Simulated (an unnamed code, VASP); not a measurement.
**One calculation of LiNbO3, two programs**

```
Li Nb O
1.0
     2.59475    1.49808    4.67149
    -2.59475    1.49808    4.67149
     0.00000   -2.99616    4.67149
Li Nb O
2 2 6
Direct
  0.28160 0.28160 0.28160
  0.78160 0.78160 0.78160
  0.00045 0.00045 0.00045
  0.50045 0.50045 0.50045
  0.11044 0.35817 0.72115
  0.72115 0.11044 0.35817
  0.35817 0.72115 0.11044
  0.22115 0.85817 0.61044
  0.85817 0.61044 0.22115
  0.61044 0.22115 0.85817
```

Alike in both runs: functional PBE; k mesh 6 × 6 × 6; occupations gaussian, width 0.02 eV; no spin polarisation.

The unnamed code relaxed the structure, and its values are those at the end. VASP's run is a single point on that final structure, the one shown.

|  | VASP | unnamed code |
| --- | --- | --- |
| version | VASP 6.6.1 | unnamed code |
| potentials or method | VASP PAW PBE potentials, release 64 (Li_sv, Nb_sv, O) | scalar-relativistic, plane waves, PAW |
| plane-wave cutoff (eV) | 520 | 420 |
| valence electrons in the cell | 68 | 68 |

VASP gave:

* gap on the k mesh at the Fermi level (eV): 3.56
* least direct gap on the mesh (eV): 3.57
* rms of the force components (eV/Å): 0.008

Problem. Estimate the unnamed code's values.

Solution. gap on the k mesh at the Fermi level (eV): 3.57; least direct gap on the mesh (eV): 3.59; rms of the force components (eV/Å): 0.002.

Noted on VASP's run: the cutoff is under 1.25 times that of the potentials, so the pressure is a little rough.

Cost of the runs:

|  | unnamed code | VASP |
| --- | --- | --- |
| wall time | 143 s | not given |
| run on | 2 threads | 1 core |
| processor | Intel Xeon at 2.5 GHz (Skylake/Cascade Lake) | Intel Xeon Platinum 8375C (Ice Lake) |
| launch command | `dft run input.yaml --threads 2 --pin off --max-ram 5120MiB --backend cpu --events-out ev --progress --plain --runs-dir out` | `mpirun -np 1 vasp_std > vasp.out` |

Each run was timed once on a host shared with other jobs, which can slow it. The unnamed code's time covers its whole relaxation, of 10 steps. The unnamed code was a development build.
